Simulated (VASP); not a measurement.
# NiH3 (P6_3mc) in VASP: single point with PBE

Aim: the single point of NiH3 with PBE.

Program: VASP 6.6.1. These are calculated values, not measurements. Logs are shortened: lines on timing, memory, paths and dates and some standing lists are left out, and cuts for length are marked.

## (1) The cell of the first run

Symmetry: P6_3mc, No. 186, hexagonal system. Conventional cell: a = 3.818 Å, b = 3.818 Å, c = 3.238 Å, α = 90.00°, β = 90.00°, γ = 120.00°. Ni (site symmetry 3m) has 9 H at 1.59 to 1.97 Å within 2.1 Å. Within 2.1 Å of H (site symmetry m) lie 3 Ni at 1.59 to 1.97 Å and 8 H at 1.90 to 1.96 Å.

The cell was generated, and may not be a known phase.

## (2) Single point, PBE, collinear spin, ferromagnetic start

The input, INCAR:

```
SYSTEM = NiH3
  ALGO = Normal
  EDIFF = 1E-6
  ENCUT = 600
  GGA = PE
  GGA_COMPAT = .False.
  ISIF = 2
  ISMEAR = 0
  ISPIN = 2
  LASPH = .True.
  LCHARG = .False.
  LMAXMIX = 4
  LORBIT = 11
  LREAL = .False.
  LWAVE = .False.
  MAGMOM = 2 2 0 0 0 0 0 0
  NBANDS = 27
  NELM = 200
  PREC = Accurate
  SIGMA = 0.15
```

The input, KPOINTS:

```
k-points
0
Gamma
  4 4 2
  0 0 0
```

The input, POSCAR:

```
NiH3
1.0
    3.8181119173      0.0000000028      0.0000000000
   -1.9090559611      3.3065819135      0.0000000000
    0.0000000000      0.0000000000      3.2379662093
Ni H
2 6
Direct
    0.3333333333      0.6666666667      0.7046865798
    0.6666666667      0.3333333333      0.2046865798
    0.8337455527      0.1662544473      0.5575676434
    0.8337455527      0.6674911055      0.5575676434
    0.3325088945      0.1662544473      0.5575676434
    0.1662544473      0.8337455527      0.0575676434
    0.1662544473      0.3325088945      0.0575676434
    0.6674911055      0.8337455527      0.0575676434
```

Potentials or basis: VASP PAW PBE potentials, release 64 (Ni, H).

The run is started by

```sh
cat potpaw_PBE.64/Ni/POTCAR potpaw_PBE.64/H/POTCAR > POTCAR
mpirun -np 1 vasp_std > vasp.out
```

OUTCAR:

```text
SYSTEM = NiH3
   EDIFF = 1E-6
   ENCUT = 600
   GGA = PE
   ISIF = 2
   ISMEAR = 0
   ISPIN = 2
   LASPH = .True.
   LORBIT = 11
   LREAL = .False.
   NELM = 200
   PREC = Accurate

 ion  position               nearest neighbor table
   1  0.333  0.667  0.705-   6 1.59   8 1.59   7 1.59   4 1.97   4 1.97   3 1.97   3 1.97   5 1.97
                             5 1.97   2 2.74   2 2.74   2 2.74   2 2.74   2 2.74   2 2.74
   2  0.667  0.333  0.205-   3 1.59   5 1.59   4 1.59   7 1.97   7 1.97   6 1.97   6 1.97   8 1.97
                             8 1.97   1 2.74   1 2.74   1 2.74   1 2.74   1 2.74   1 2.74
   3  0.834  0.166  0.558-   2 1.59   1 1.97   1 1.97
   4  0.834  0.667  0.558-   2 1.59   1 1.97   1 1.97
   5  0.333  0.166  0.558-   2 1.59   1 1.97   1 1.97
   6  0.166  0.834  0.058-   1 1.59   2 1.97   2 1.97
   7  0.166  0.333  0.058-   1 1.59   2 1.97   2 1.97
   8  0.667  0.834  0.058-   1 1.59   2 1.97   2 1.97

  LATTYP: Found a hexagonal cell.
 ALAT       =     3.8181119173
 C/A-ratio  =     0.8480542947

  Lattice vectors:

 A1 = (   3.8181119173,   0.0000000028,   0.0000000000)
 A2 = (  -1.9090559611,   3.3065819135,   0.0000000000)
 A3 = (   0.0000000000,   0.0000000000,   3.2379662093)

Analysis of symmetry for initial positions (statically):
=====================================================================
 Subroutine PRICEL returns:
 Original cell was already a primitive cell.

 Routine SETGRP: Setting up the symmetry group for a
 hexagonal supercell.

 Subroutine GETGRP returns: Found 12 space group operations
 (whereof  6 operations were pure point group operations)
 out of a pool of 24 trial point group operations.

The static configuration has the point symmetry C_3v.
 The point group associated with its full space group is C_6v.

Analysis of symmetry for dynamics (positions and initial velocities):
=====================================================================
 Subroutine PRICEL returns:
 Original cell was already a primitive cell.

 Routine SETGRP: Setting up the symmetry group for a
 hexagonal supercell.

 Subroutine GETGRP returns: Found 12 space group operations
 (whereof  6 operations were pure point group operations)
 out of a pool of 24 trial point group operations.

The dynamic configuration has the point symmetry C_3v.
 The point group associated with its full space group is C_6v.

Analysis of structural, dynamic, and magnetic symmetry:
=====================================================================
 Subroutine PRICEL returns:
 Original cell was already a primitive cell.
[... 150 lines left out ...]
  ---------------------------------------------------
  free energy    TOTEN  =       -28.42591482 eV

  energy without entropy =      -28.41370134  energy(sigma->0) =      -28.41980808

 E-fermi :   6.6656     XC(G=0): -11.9304

 val. band max:        6.5188933783   @ k =   0.2500   0.2500   0.5000
 cond. band min:       7.1523088994   @ k =   0.2500   0.2500   0.5000
 fundamental gap:      0.6334155212
 Fermi energy:         6.6655827974

 spin component 1

 k-point     1 :       0.0000    0.0000    0.0000
  band No.  band energies     occupation
      1      -6.6223      1.00000
      2       0.6331      1.00000
      3       0.8984      1.00000
      4       0.8985      1.00000
      5       3.1558      1.00000
      6       3.1558      1.00000
[... 213 lines left out ...]
     24      22.9275      0.00000
     25      25.2214      0.00000
 Fermi energy:         6.6655827974

 spin component 2

 k-point     1 :       0.0000    0.0000    0.0000
  band No.  band energies     occupation
      1      -6.6224      1.00000
      2       0.6331      1.00000
      3       0.8985      1.00000
      4       0.8985      1.00000
      5       3.1559      1.00000
      6       3.1559      1.00000
[... 213 lines left out ...]
     24      22.9275      0.00000
     25      25.2214      0.00000
 [bands above 25 left out]

------------------------ aborting loop because EDIFF is reached ----------------------------------------

  FORCE on cell =-STRESS in cart. coord.  units (eV):
  Direction    XX          YY          ZZ          XY          YZ          ZX
  --------------------------------------------------------------------------------------
  -------------------------------------------------------------------------------------
  Total        0.0992085      0.0992085     -0.0842108     -0.0000000     -0.0000000      0.0000000
  in kB        3.8882933      3.8882933     -3.3004861     -0.0000000     -0.0000000      0.0000000
  external PRESSURE =       1.4920335 kB  Pullay stress =       0.0000000 kB

 VOLUME and BASIS-vectors are now :
 -----------------------------------------------------------------------------
  energy-cutoff  :      600.00
  volume of cell :       40.88
      direct lattice vectors                 reciprocal lattice vectors
     3.818111917  0.000000003  0.000000000     0.261909557  0.151213553  0.000000000
    -1.909055961  3.306581914  0.000000000    -0.000000000  0.302427106  0.000000000
     0.000000000  0.000000000  3.237966209     0.000000000  0.000000000  0.308835836

 POSITION                                       TOTAL-FORCE (eV/Angst)
 -----------------------------------------------------------------------------------
     -0.00000      2.20439      2.28175        -0.000000      0.000000     -0.062276
      1.90906      1.10219      0.66277        -0.000000     -0.000000     -0.062276
      2.86594      0.54973      1.80539         0.014606     -0.008433      0.020759
      1.90906      2.20711      1.80539        -0.000000      0.016865      0.020759
      0.95217      0.54973      1.80539        -0.014606     -0.008433      0.020759
     -0.95689      2.75685      0.18640        -0.014606      0.008433      0.020759
     -0.00000      1.09947      0.18640         0.000000     -0.016865      0.020759
      0.95689      2.75685      0.18640         0.014606      0.008433      0.020759
 -----------------------------------------------------------------------------------
    total drift:                                0.000000      0.000000     -0.000424

  FREE ENERGIE OF THE ION-ELECTRON SYSTEM (eV)
  ---------------------------------------------------
  free  energy   TOTEN  =       -28.4259148175 eV

  energy  without entropy=      -28.4137013367  energy(sigma->0) =      -28.41980808

 total charge

# of ion       s       p       d       tot
------------------------------------------
    1        0.436   0.562   8.480   9.478
    2        0.436   0.562   8.480   9.478
    3        0.476   0.025   0.000   0.502
    4        0.476   0.025   0.000   0.502
    5        0.476   0.025   0.000   0.502
    6        0.476   0.025   0.000   0.502
    7        0.476   0.025   0.000   0.502
    8        0.476   0.025   0.000   0.502
--------------------------------------------------
tot          3.729   1.277  16.960  21.967

 magnetization (x)

# of ion       s       p       d       tot
------------------------------------------
    1        0.000  -0.000   0.000   0.000
    2        0.000  -0.000   0.000   0.000
    3       -0.000   0.000   0.000  -0.000
    4       -0.000   0.000   0.000  -0.000
    5       -0.000   0.000   0.000  -0.000
    6       -0.000   0.000   0.000  -0.000
    7       -0.000   0.000   0.000  -0.000
    8       -0.000   0.000   0.000  -0.000
--------------------------------------------------
tot         -0.000  -0.000   0.000   0.000
```

Run time: 48 s. Hardware: 1 thread of Intel Xeon 8259CL, shared host; peak memory 0.19 GiB.

Results:

```
Free energy                                           : -28.4259 eV
Pressure                                              : 0.1 GPa
Largest force                                         : 0.062 eV/Å
Band gap on the k mesh                                : zero (filled and empty bands overlap)
Net moment                                            : 0.00 μB per cell
Valence electrons inside the program's atomic spheres : Ni 9.48; H 0.50
```

Forces on the atoms (eV/Å):
```
Ni   0.000  0.000 -0.062
Ni   0.000  0.000 -0.062
H    0.015 -0.008  0.021
H    0.000  0.017  0.021
H   -0.015 -0.008  0.021
H   -0.015  0.008  0.021
H    0.000 -0.017  0.021
H    0.015  0.008  0.021
```

Caveat: the k points lie up to 0.97 Å⁻¹ apart, too coarse for converged energies and pressures of a metal; the moments typed at the start vanished in this run.

The gap in the log of VASP goes by the Fermi energy; the results here count the filled bands.